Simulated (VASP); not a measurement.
# DyGaH4 (F-43m) in VASP: further runs

The runs below take DyGaH4 through single point, with PBE.

Program: VASP 6.6.1. These are calculated values, not measurements. Logs are shortened: lines on timing, memory, paths and dates and some standing lists are left out, and cuts for length are marked.

## 1. The cell of the first run

The structure is cubic, space group F-43m (No. 216). The conventional cell has a = 6.259 Å, b = 6.259 Å, c = 6.259 Å, α = 90.00°, β = 90.00°, γ = 90.00°. Within 3.4 Å of Dy (site symmetry -43m) lie 12 H at 2.59 Å and 4 Ga at 2.71 Å. Within 3.4 Å of Ga (site symmetry -43m) lie 12 H at 2.60 Å and 4 Dy at 2.71 Å. H (site symmetry 3m) has 6 H at 2.13 to 2.30 Å and 3 Dy at 2.59 Å and 3 Ga at 2.60 Å within 2.8 Å.

The cell was generated, and may not be a known phase.

## 2. Single point, PBE

The input, INCAR:

```
PREC = Accurate
ENCUT = 600
EDIFF = 1E-6
ISMEAR = 0
SIGMA = 0.1
LREAL = F
LASPH = T
NELM = 200
ALGO = Normal
ISIF = 2
LWAVE = F
LCHARG = F
GGA = PE
NBANDS = 28
GGA_COMPAT = F
LMAXMIX = 6
```

The input, KPOINTS:

```
regular mesh
0
Gamma
  4 4 4
```

The input, POSCAR:

```
DyGaH4
1.0
    0.0000000000      3.1297295955      3.1297295955
    3.1297295955      0.0000000000      3.1297295955
    3.1297295955      3.1297295955      0.0000000000
Dy Ga H
1 1 4
Direct
    0.0000000000      0.0000000000      0.0000000000
    0.7500000000      0.7500000000      0.7500000000
    0.8890833542      0.3703055486      0.3703055486
    0.3703055486      0.3703055486      0.3703055486
    0.3703055486      0.3703055486      0.8890833542
    0.3703055486      0.8890833542      0.3703055486
```

Potentials or basis: VASP PAW PBE potentials, release 64 (Dy, Ga_d, H).

On the command line:

```console
> cat potpaw_PBE.64/Dy/POTCAR potpaw_PBE.64/Ga_d/POTCAR potpaw_PBE.64/H/POTCAR > POTCAR
> mpirun -np 1 vasp_std > vasp.out
```

OUTCAR:

```text
PREC = Accurate
   ENCUT = 600
   EDIFF = 1E-6
   ISMEAR = 0
   LREAL = F
   LASPH = T
   NELM = 200
   ISIF = 2
   GGA = PE

 ion  position               nearest neighbor table
   1  0.000  0.000  0.000-   2 2.71   2 2.71   2 2.71   2 2.71
   2  0.750  0.750  0.750-   1 2.71   1 2.71   1 2.71   1 2.71
   3  0.889  0.370  0.370-
   4  0.370  0.370  0.370-
   5  0.370  0.370  0.889-
   6  0.370  0.889  0.370-

  LATTYP: Found a face centered cubic cell.
 ALAT       =     6.2594591910

  Lattice vectors:

 A1 = (   0.0000000000,   3.1297295955,   3.1297295955)
 A2 = (   3.1297295955,   0.0000000000,   3.1297295955)
 A3 = (   3.1297295955,   3.1297295955,   0.0000000000)

Analysis of symmetry for initial positions (statically):
=====================================================================
 Subroutine PRICEL returns:
 Original cell was already a primitive cell.

 Routine SETGRP: Setting up the symmetry group for a
 face centered cubic supercell.

 Subroutine GETGRP returns: Found 24 space group operations
 (whereof 24 operations were pure point group operations)
 out of a pool of 48 trial point group operations.

The static configuration has the point symmetry T_d .

Analysis of symmetry for dynamics (positions and initial velocities):
=====================================================================
 Subroutine PRICEL returns:
 Original cell was already a primitive cell.

 Routine SETGRP: Setting up the symmetry group for a
 face centered cubic supercell.

 Subroutine GETGRP returns: Found 24 space group operations
 (whereof 24 operations were pure point group operations)
 out of a pool of 48 trial point group operations.

The dynamic configuration has the point symmetry T_d .

 Subroutine INISYM returns: Found 24 space group operations
 (whereof 24 operations are pure point group operations),
 and found     1 'primitive' translations

----------------------------------------------------------------------------------------

                                     Primitive cell

  volume of cell :      61.3127

  direct lattice vectors                    reciprocal lattice vectors
     0.000000000  3.129729596  3.129729596    -0.159758211  0.159758211  0.159758211
     3.129729596  0.000000000  3.129729596     0.159758211 -0.159758211  0.159758211
     3.129729596  3.129729596  0.000000000     0.159758211  0.159758211 -0.159758211

  length of vectors
     4.426106041  4.426106041  4.426106041     0.276709338  0.276709338  0.276709338

  position of ions in fractional coordinates (direct lattice)
     0.000000000  0.000000000  0.000000000
     0.750000000  0.750000000  0.750000000
     0.889083354  0.370305549  0.370305549
     0.370305549  0.370305549  0.370305549
     0.370305549  0.370305549  0.889083354
     0.370305549  0.889083354  0.370305549

  ion indices of the primitive-cell ions
   primitive index   ion index
                 1           1
                 2           2
                 3           3
                 4           4
                 5           5
                 6           6

----------------------------------------------------------------------------------------

 KPOINTS: regular mesh

Automatic generation of k-mesh.
 Grid dimensions read from file:
 generate k-points for:    4    4    4

 Generating k-lattice:

  Cartesian coordinates                     Fractional coordinates (reciprocal lattice)
    -0.039939553  0.039939553  0.039939553     0.250000000  0.000000000  0.000000000
     0.039939553 -0.039939553  0.039939553     0.000000000  0.250000000  0.000000000
     0.039939553  0.039939553 -0.039939553     0.000000000  0.000000000  0.250000000

  Length of vectors
     0.069177334  0.069177334  0.069177334

  Shift w.r.t. Gamma in fractional coordinates (k-lattice)
     0.000000000  0.000000000  0.000000000

 Subroutine IBZKPT returns following result:
 ===========================================

 Found      8 irreducible k-points:

 Following reciprocal coordinates:
            Coordinates               Weight
  0.000000  0.000000  0.000000      1.000000
  0.250000  0.000000  0.000000      8.000000
  0.500000  0.000000  0.000000      4.000000
  0.250000  0.250000  0.000000      6.000000
  0.500000  0.250000  0.000000     24.000000
 -0.250000  0.250000  0.000000     12.000000
  0.500000  0.500000  0.000000      3.000000
 -0.250000  0.500000  0.250000      6.000000
   k-points           NKPTS =      8   k-points in BZ     NKDIM =      8   number of bands    NBANDS=     28
   number of dos      NEDOS =    301   number of ions     NIONS =      6
   total plane-waves  NPLWV =  46656
   dimension x,y,z NGX =    36 NGY =   36 NGZ =   36
   dimension x,y,z NGXF=    72 NGYF=   72 NGZF=   72
   ions per type =               1   1   4
   NGX,Y,Z   is equivalent  to a cutoff of  13.52, 13.52, 13.52 a.u.
   NGXF,Y,Z  is equivalent  to a cutoff of  27.04, 27.04, 27.04 a.u.
 SYSTEM =  unknown system
   PREC   = accura    normal or accurate (medium, high low for compatibility)
   ISTART =      0    job   : 0-new  1-cont  2-samecut
   ICHARG =      2    charge: 1-file 2-atom 10-const
   ISPIN  =      1    spin polarized calculation?
   LNONCOLLINEAR =      F non collinear calculations
   LSORBIT =      F    spin-orbit coupling
   LASPH  =      T    aspherical Exc in radial PAW
   ENCUT  =  600.0 eV  44.10 Ry    6.64 a.u.   8.84  8.84  8.84*2*pi/ulx,y,z
   NELM   =    200;   NELMIN=  2; NELMDL= -5     # of ELM steps
   EDIFF  = 0.1E-05   stopping-criterion for ELM
   LREAL  =      F    real-space projection
   EDIFFG = 0.1E-04   stopping-criterion for IOM
   NSW    =      0    number of steps for IOM
   IBRION =     -1    ionic relax: 0-MD 1-quasi-New 2-CG
   NFREE  =      0    steps in history (QN), initial steepest desc. (CG)
   ISIF   =      2    stress and relaxation
   ISYM   =      2    0-nonsym 1-usesym 2-fastsym
   POTIM  = 0.5000    time-step for ionic-motion
   TEBEG  =    0.0;   TEEND  =   0.0 temperature during run
   PSTRESS=    0.0 pullay stress
   NELECT =      37.0000    total number of electrons
   NUPDOWN=      -1.0000    fix difference up-down
   EMIN   =  10.00;   EMAX   =-10.00  energy-range for DOS
   EFERMI =   0.00;   METHOD = LEGACY
   ISMEAR =     0;   SIGMA  =   0.10  broadening in eV -4-tet -1-fermi 0-gaus
   EFERMI_NEDOS =   21; number of points for ismear=-14 and -15
   IALGO  =     38    algorithm
   IMIX   =      4    mixing-type and parameters
     AMIX     =   0.40;   BMIX     =  1.00
     AMIX_MAG =   1.60;   BMIX_MAG =  1.00
  volume/ion in A,a.u.               =      10.22        68.96
  Fermi-wavevector in a.u.,A,eV,Ry     =   1.383434  2.614312 26.040067  1.913891
  Thomas-Fermi vector in A             =   2.508033
   LORBIT       =      0    0 simple, 1 ext, 2 COOP (PROOUT), +10 PAW based schemes
   GGA     = PE    functional components
   LHFCALC =     F    Hartree Fock is set to
   AEXX    =    0.0000 exact exchange contribution
   IVDW    =     0    specifies the selected vdW correction
   LEPSILON=     F    determine dielectric tensor
   LRPA    =     F    only Hartree local field effects (RPA)
 non-spin polarized calculation
 Gauss-broadening in eV      SIGMA  =   0.10
  energy-cutoff  :      600.00
  volume of cell :       61.31
 maximum number of plane-waves:      2085
   NGX = 17   NGY = 17   NGZ = 17

 number of electron      37.0000003 magnetization

 Free energy of the ion-electron system (eV)
  ---------------------------------------------------
  ext. energy  EPLUGINS =         0.00000000
  ---------------------------------------------------
  free energy    TOTEN  =       -18.45069225 eV

  energy without entropy =      -18.30491756  energy(sigma->0) =      -18.37780491

 E-fermi :   2.4552     XC(G=0): -10.6524

 val. band max:        2.4237179382   @ k =  -0.2500   0.2500   0.0000
 cond. band min:       2.4553200364   @ k =   0.0000   0.0000   0.0000
 fundamental gap:      0.0316020981
 Fermi energy:         2.4551573761

 k-point     1 :       0.0000    0.0000    0.0000
  band No.  band energies     occupation
      1     -42.2379      2.00000
      2     -18.4965      2.00000
      3     -18.4965      2.00000
      4     -18.4965      2.00000
      5     -12.3437      2.00000
      6     -12.3437      2.00000
[... 20 lines left out ...]
     27      10.3438      0.00000
     28      12.4193      0.00000

 k-point     2 :       0.2500    0.0000    0.0000
  band No.  band energies     occupation
      1     -42.2359      2.00000
      2     -18.5659      2.00000
      3     -18.5031      2.00000
      4     -18.5031      2.00000
      5     -12.3480      2.00000
      6     -12.3480      2.00000
[... 20 lines left out ...]
     27       8.5878      0.00000
     28      10.2308      0.00000

 k-point     3 :       0.5000    0.0000    0.0000
  band No.  band energies     occupation
      1     -42.2339      2.00000
      2     -18.6328      2.00000
      3     -18.5098      2.00000
      4     -18.5098      2.00000
      5     -12.3741      2.00000
      6     -12.3466      2.00000
[... 20 lines left out ...]
     27      10.8057      0.00000
     28      10.8276      0.00000

 k-point     4 :       0.2500    0.2500    0.0000
  band No.  band energies     occupation
      1     -42.2352      2.00000
      2     -18.5658      2.00000
      3     -18.5163      2.00000
      4     -18.5163      2.00000
      5     -12.3641      2.00000
      6     -12.3397      2.00000
[... 20 lines left out ...]
     27       9.0242      0.00000
     28       9.2982      0.00000

 k-point     5 :       0.5000    0.2500    0.0000
  band No.  band energies     occupation
      1     -42.2332      2.00000
      2     -18.6093      2.00000
      3     -18.5453      2.00000
      4     -18.5230      2.00000
      5     -12.3697      2.00000
      6     -12.3611      2.00000
[... 20 lines left out ...]
     27       9.6148      0.00000
     28       9.7348      0.00000

 k-point     6 :      -0.2500    0.2500    0.0000
  band No.  band energies     occupation
      1     -42.2339      2.00000
      2     -18.5929      2.00000
      3     -18.5494      2.00000
      4     -18.5098      2.00000
      5     -12.3620      2.00000
      6     -12.3550      2.00000
[... 20 lines left out ...]
     27       9.1408      0.00000
     28      10.3019      0.00000

 k-point     7 :       0.5000    0.5000    0.0000
  band No.  band energies     occupation
      1     -42.2325      2.00000
      2     -18.6295      2.00000
      3     -18.5361      2.00000
      4     -18.5361      2.00000
      5     -12.3786      2.00000
      6     -12.3476      2.00000
[... 20 lines left out ...]
     27       9.7773      0.00000
     28       9.7773      0.00000

 k-point     8 :      -0.2500    0.5000    0.2500
  band No.  band energies     occupation
      1     -42.2325      2.00000
      2     -18.5872      2.00000
      3     -18.5787      2.00000
      4     -18.5374      2.00000
      5     -12.3663      2.00000
      6     -12.3642      2.00000
[... 20 lines left out ...]
     27       9.4856      0.00000
     28       9.8842      0.00000

------------------------ aborting loop because EDIFF is reached ----------------------------------------

  FORCE on cell =-STRESS in cart. coord.  units (eV):
  Direction    XX          YY          ZZ          XY          YZ          ZX
  --------------------------------------------------------------------------------------
  -------------------------------------------------------------------------------------
  Total       -1.6727981     -1.6727981     -1.6727981      0.0000000      0.0000000     -0.0000000
  in kB      -43.7123011    -43.7123011    -43.7123011      0.0000000      0.0000000     -0.0000000
  external PRESSURE =     -43.7123011 kB  Pullay stress =       0.0000000 kB

 VOLUME and BASIS-vectors are now :
 -----------------------------------------------------------------------------
  energy-cutoff  :      600.00
  volume of cell :       61.31
      direct lattice vectors                 reciprocal lattice vectors
     0.000000000  3.129729596  3.129729596    -0.159758211  0.159758211  0.159758211
     3.129729596  0.000000000  3.129729596     0.159758211 -0.159758211  0.159758211
     3.129729596  3.129729596  0.000000000     0.159758211  0.159758211 -0.159758211

 POSITION                                       TOTAL-FORCE (eV/Angst)
 -----------------------------------------------------------------------------------
      0.00000      0.00000      0.00000        -0.000000     -0.000000     -0.000000
      4.69459      4.69459      4.69459        -0.000000     -0.000000     -0.000000
      2.31791      3.94155      3.94155        -0.031870      0.031870      0.031870
      2.31791      2.31791      2.31791        -0.031870     -0.031870     -0.031870
      3.94155      3.94155      2.31791         0.031870      0.031870     -0.031870
      3.94155      2.31791      3.94155         0.031870     -0.031870      0.031870
 -----------------------------------------------------------------------------------
    total drift:                               -0.000000     -0.000000      0.000000

  FREE ENERGIE OF THE ION-ELECTRON SYSTEM (eV)
  ---------------------------------------------------
  free  energy   TOTEN  =       -18.4506922547 eV

  energy  without entropy=      -18.3049175611  energy(sigma->0) =      -18.37780491
```

Wall time 43 s (1 thread of Intel Xeon (Emerald Rapids), shared host); peak memory 0.22 GiB.

What came out:

| Property | Result |
| --- | --- |
| Free energy | -18.4507 eV |
| Pressure | -4.4 GPa |
| Largest force | 0.055 eV/Å |
| Band gap on the k mesh | zero (an odd number of electrons rules out a gap without spin polarisation) |

Forces on the atoms (eV/Å):
```
Dy   0.000  0.000  0.000
Ga   0.000  0.000  0.000
H   -0.032  0.032  0.032
H   -0.032 -0.032 -0.032
H    0.032  0.032 -0.032
H    0.032 -0.032  0.032
```

Caveat: the k points lie up to 0.43 Å⁻¹ apart, too coarse for converged energies and pressures of a metal; spin-orbit coupling is left out, which moves the levels of the heavy elements; an odd number of electrons without spin polarisation forces a metal; a magnetic or distorted state may lie lower; semilocal functionals describe open f shells poorly, which spoils levels, moments and volumes. Spin polarisation is off, so any magnetic state and its effect on volume and gap are missing.

## 3. Single point, PBE

This run uses another cell than the first one, of 10.13 Å³/atom.

The input, INCAR:

```
  PREC = Accurate
  ENCUT = 600
  EDIFF = 1E-6
  ISMEAR = 0
  SIGMA = 0.1
  LREAL = F
  LASPH = T
  NELM = 200
  ALGO = Normal
  ISIF = 2
  LWAVE = F
  LCHARG = F
  GGA = PE
  NBANDS = 28
  GGA_COMPAT = F
  LMAXMIX = 6
```

The input, KPOINTS:

```
Automatic mesh
0
Gamma
  10 10 10
```

The input, POSCAR:

```
DyGaH4
1.0
    0.0000000000      3.1210645747      3.1210645747
    3.1210645747      0.0000000000      3.1210645747
    3.1210645747      3.1210645747      0.0000000000
Dy Ga H
1 1 4
Direct
    0.0000000000      0.0000000000      0.0000000000
    0.7500000000      0.7500000000      0.7500000000
    0.3701004986      0.3701004986      0.3701004986
    0.8896985041      0.3701004986      0.3701004986
    0.3701004986      0.8896985041      0.3701004986
    0.3701004986      0.3701004986      0.8896985041
```

Potentials or basis: VASP PAW PBE potentials, release 64 (Dy, Ga_d, H).

On the command line:

```console
> cat potpaw_PBE.64/Dy/POTCAR potpaw_PBE.64/Ga_d/POTCAR potpaw_PBE.64/H/POTCAR > POTCAR
> mpirun -np 1 vasp_std > vasp.out
```

It took 3.3 min on 1 thread of Intel Xeon (Emerald Rapids), shared host; peak memory 0.29 GiB.

It converged, with:

| Item | Value |
| --- | --- |
| Free energy | -18.4592 eV |
| Pressure | -4.0 GPa |
| Largest force | 0.052 eV/Å |
| Band gap on the k mesh | zero (an odd number of electrons rules out a gap without spin polarisation) |

Forces on the atoms (eV/Å):
```
Dy   0.000  0.000  0.000
Ga   0.000  0.000  0.000
H   -0.030 -0.030 -0.030
H   -0.030  0.030  0.030
H    0.030 -0.030  0.030
H    0.030  0.030 -0.030
```

Levels at points of the mesh, in eV from the Fermi level:
```tsv
k point	band 16	band 17	band 18	band 19	band 20	band 21	band 22	band 23
(0.00, 0.00, 0.00)	-0.32	-0.32	0.00	0.00	0.00	0.69	2.13	2.13
(0.50, 0.00, 0.00)	-0.21	-0.16	-0.05	-0.05	0.01	0.67	2.25	2.25
(0.50, 0.50, 0.00)	-0.09	-0.09	-0.06	-0.06	0.20	0.20	2.60	3.49
```

Caveat: the cell stands under tension; spin-orbit coupling is left out, which moves the levels of the heavy elements; an odd number of electrons without spin polarisation forces a metal; a magnetic or distorted state may lie lower; semilocal functionals describe open f shells poorly, which spoils levels, moments and volumes. Spin polarisation is off, so any magnetic state and its effect on volume and gap are missing.

## 4. Single point, PBE

This run uses another cell than the first one, of 11.51 Å³/atom.

The input, INCAR:

```
SYSTEM = DyGaH4
  PREC = Accurate
  ENCUT = 600
  EDIFF = 1E-6
  ISMEAR = 0
  SIGMA = 0.1
  LREAL = .False.
  LASPH = .True.
  NELM = 200
  ALGO = Normal
  ISIF = 2
  LWAVE = .False.
  LCHARG = .True.
  GGA = PE
  LELF = .True.
  LVHAR = .True.
  NBANDS = 28
  GGA_COMPAT = .False.
  LMAXMIX = 6
```

The input, KPOINTS:

```
regular mesh
0
Gamma
  4 4 4
  0 0 0
```

The input, POSCAR:

```
DyGaH4
1.0
    0.0000000000      3.2564301300      3.2564301300
    3.2564301300      0.0000000000      3.2564301300
    3.2564301300      3.2564301300      0.0000000000
Dy Ga H
1 1 4
Direct
    0.0000000000      0.0000000000      0.0000000000
    0.7500000000      0.7500000000      0.7500000000
    0.8706408700      0.3764530400      0.3764530400
    0.3764530400      0.3764530400      0.3764530400
    0.3764530400      0.3764530400      0.8706408700
    0.3764530400      0.8706408700      0.3764530400
```

On the command line:

```console
> cat potpaw_PBE.64/Dy/POTCAR potpaw_PBE.64/Ga_d/POTCAR potpaw_PBE.64/H/POTCAR > POTCAR
> mpirun -np 1 vasp_std > vasp.out
```

Run time: 56 s. Hardware: 1 thread of Intel Xeon 8481C, shared host; peak memory 0.26 GiB.

The run converged. Its results:

```yaml
Free_energy: -18.0883 eV
Pressure: -8.9 GPa
Largest_force: 0.174 eV/Å
Band_gap_on_the_k_mesh: zero (an odd number of electrons rules out a gap without spin polarisation)
```

Forces on the atoms (eV/Å):
```
Dy   0.000  0.000  0.000
Ga   0.000  0.000  0.000
H   -0.101  0.101  0.101
H   -0.101 -0.101 -0.101
H    0.101  0.101 -0.101
H    0.101 -0.101  0.101
```

Levels at points of the mesh, in eV from the Fermi level:
```
           k point  band 17  band 18  band 19  band 20  band 21  band 22
(0.00, 0.00, 0.00)    -0.26     0.00     0.00     0.00     0.45     1.88
(0.50, 0.00, 0.00)    -0.15    -0.05    -0.05     0.00     0.44     2.07
(0.50, 0.50, 0.00)    -0.09    -0.06    -0.05     0.15     0.15     2.15
```

Caveat: the k points lie up to 0.42 Å⁻¹ apart, too coarse for converged energies and pressures of a metal; spin-orbit coupling is left out, which moves the levels of the heavy elements; an odd number of electrons without spin polarisation forces a metal; a magnetic or distorted state may lie lower; semilocal functionals describe open f shells poorly, which spoils levels, moments and volumes.

## 5. The runs side by side

```tsv
cell	k mesh	gap on the mesh (eV)	pressure (GPa)	largest force (eV/Å)
a = 4.426 Å, angles 60.0°, 6 atoms, atomic positions A	4 × 4 × 4	none	-4.4	0.06
a = 4.414 Å, angles 60.0°, 6 atoms, atomic positions B	10 × 10 × 10	none	-4.0	0.05
a = 4.605 Å, angles 60.0°, 6 atoms, atomic positions C	4 × 4 × 4	none	-8.9	0.17
```

Alike in all rows: task single point; level PBE; potentials or basis VASP PAW PBE potentials, release 64 (Dy, Ga_d, H); no spin polarisation; cutoff (eV) 600; smearing gaussian 0.1 eV.

Caveats: some runs use coarse meshes; spin-orbit coupling is left out, which moves the levels of the heavy elements; an odd number of electrons without spin polarisation forces a metal; a magnetic or distorted state may lie lower; semilocal functionals describe open f shells poorly, which spoils levels, moments and volumes; the cell stands under tension (at least some runs).

Absolute energies hang on the potentials; compare differences alone.

The gap in the log of VASP goes by the Fermi energy; the results here count the filled bands.